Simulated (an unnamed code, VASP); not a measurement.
One calculation of MgSi3N2, two programs

Contents of INCAR:

```
SYSTEM = MgSi3N2
PREC = Accurate
ENCUT = 600
EDIFF = 1E-6
ISMEAR = 0
SIGMA = 0.1
LREAL = .FALSE.
LASPH = .TRUE.
NELM = 60
ALGO = Normal
ISIF = 3
LWAVE = .FALSE.
LCHARG = .FALSE.
GGA = PE
IBRION = 2
NSW = 90
EDIFFG = -0.04
```

KPOINTS

```
regular mesh
0
G
  6 6 6
  0 0 0
```

File POSCAR:

```
MgSi3N2
1.0
    2.4364301200      1.4066735900      3.9402007400
   -2.4364301200      1.4066735900      3.9402007400
    0.0000000000     -2.8133471700      3.9402007400
Mg Si N
1 3 2
Direct
    0.0000000000      0.0000000000      0.0000000000
    0.0000000000      0.5000000000      0.0000000000
    0.5000000000      0.0000000000      0.0000000000
    0.0000000000      0.0000000000      0.5000000000
    0.6225940000      0.6225940000      0.6225940000
    0.3774060000      0.3774060000      0.3774060000
```

Input for the unnamed code:

```yaml
crystal:
  lattice:
    - [2.43643012, 1.40667359, 3.94020074]
    - [-2.43643012, 1.40667359, 3.94020074]
    - [0.0, -2.81334717, 3.94020074]
  atoms:
    - { symbol: Mg, position: [0.0, 0.0, 0.0] }
    - { symbol: Si, position: [0.0, 0.5, 0.0] }
    - { symbol: Si, position: [0.5, 0.0, 0.0] }
    - { symbol: Si, position: [0.0, 0.0, 0.5] }
    - { symbol: "N", position: [0.622594, 0.622594, 0.622594] }
    - { symbol: "N", position: [0.377406, 0.377406, 0.377406] }
basis:
  ecutwfc: 420
kpoints:
  mp_grid: { grid: [6, 6, 6] }
hamiltonian:
  xc: pbe
scf:
  occupations: { method: gaussian, width: 0.1 }
  lower_state_search: "off"
output:
  forces: true
  stress: true
  eigenvalues: true
relax:
  adjacent_minimum: "off"
  f_tol: 0.04
  max_steps: 70
  cell: { stress_tol: 0.4 }
```

Change from the starting cell: species swapped into the Gd2AlFe3 type (R-3m, No. 166).

Alike in both runs: task relaxation of cell and atoms; functional PBE; k mesh 6 × 6 × 6; occupations gaussian, width 0.1 eV; no spin polarisation.

|  | VASP | unnamed code |
| --- | --- | --- |
| version | VASP 6.6.1 | unnamed code |
| potentials or method | VASP PAW PBE potentials, release 64 (Mg, Si, N), cutoff 600 eV | scalar-relativistic, plane waves, PAW |
| valence electrons in the cell | 24 | 32 |

The unnamed code gave:

* gap on the k mesh at the Fermi level, each at its own relaxed structure (eV): none
* relaxed volume (Å³/atom): 15.87
* relaxed length of the cell vector where the two differ most in proportion (Å): 5.612

Which values does VASP return?

gap on the k mesh at the Fermi level, each at its own relaxed structure (eV): none; relaxed volume (Å³/atom): 20.27; relaxed length of the cell vector where the two differ most in proportion (Å): 5.498.

A gap of «none» marks a metal or a gap that the smearing closes. One of these differences is far larger than is usual between the two programs; its cause wasn't traced. VASP's potentials hold 24 valence electrons a cell and the unnamed code's 32, so a difference there can come from the potentials and not from the codes.

Noted on VASP's run: the volume moved by over 15 %.

Run times:

- unnamed code: 121 s of wall time on 1 thread of an AMD EPYC (Zen 3), started by `dft run input.yaml --threads 1 --pin off --max-ram 2560MiB --backend cpu --events-out ev --progress --plain --runs-dir out`.

Each time is that of a single run on a shared host, so it is rough. The unnamed code's time covers its whole relaxation, of 15 steps. The unnamed code was a development build. These times show the scale of the cost.
